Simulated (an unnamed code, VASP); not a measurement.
# Be7Te in VASP and in the unnamed code

```
Be Te
1.0
     3.83587    0.00000    0.00000
    -1.91794    3.32196    0.00000
     0.00000    0.00000    7.24363
Be Te
7 1
Direct
  0.33345 0.33574 0.25941
  0.33333 0.66667 0.51800
  0.00229 0.66655 0.25941
  0.66426 0.99771 0.25941
  0.99837 0.33431 0.00524
  0.66569 0.66406 0.00524
  0.33594 0.00163 0.00524
  0.00000 0.00000 0.66704
```

Alike in both runs: functional PBE; k mesh 5 × 5 × 3; occupations gaussian, width 0.2 eV; no spin polarisation.

The unnamed code relaxed the structure, and its values are those at the end. VASP's run is a single point on that final structure, the one shown.

|  | VASP | unnamed code |
| --- | --- | --- |
| version | VASP 6.6.1 | unnamed code |
| potentials or method | VASP PAW PBE potentials, release 64 (Be, Te) | scalar-relativistic, plane waves, PAW |
| plane-wave cutoff (eV) | 520 | 420 |
| valence electrons in the cell | 20 | 30 |

|  | VASP | unnamed code | unnamed code less VASP |
| --- | --- | --- | --- |
| gap on the k mesh at the Fermi level (eV) | none | none | - |
| pressure (GPa) | 0.1 | -0.1 | -0.12 |
| rms of the force components (eV/Å) | 0.006 | 0.007 | +0.0011 |

A gap of «none» marks a metal or a gap that the smearing closes. VASP's potentials hold 20 valence electrons a cell and the unnamed code's 30, so a difference there can come from the potentials and not from the codes.

The k mesh is coarse, so the values compare programs but aren't converged. Neither program's run includes spin-orbit coupling.

Time and hardware:

|  | VASP | unnamed code |
| --- | --- | --- |
| wall time | not given | 17 s |
| run on | 1 core | 1 thread |
| processor | Intel Xeon Platinum 8488C (Sapphire Rapids) | Intel Xeon at 2.7 GHz |
| launch command | `mpirun -np 1 vasp_std > vasp.out` | `dft run input.yaml --threads 1 --pin off --max-ram 2560MiB --backend cpu --events-out ev --progress --plain --runs-dir out` |

Each run was timed once on a shared host, so it is rough. The unnamed code's time covers its whole relaxation, of 6 steps. The unnamed code was a development build. These times show the scale of the cost.
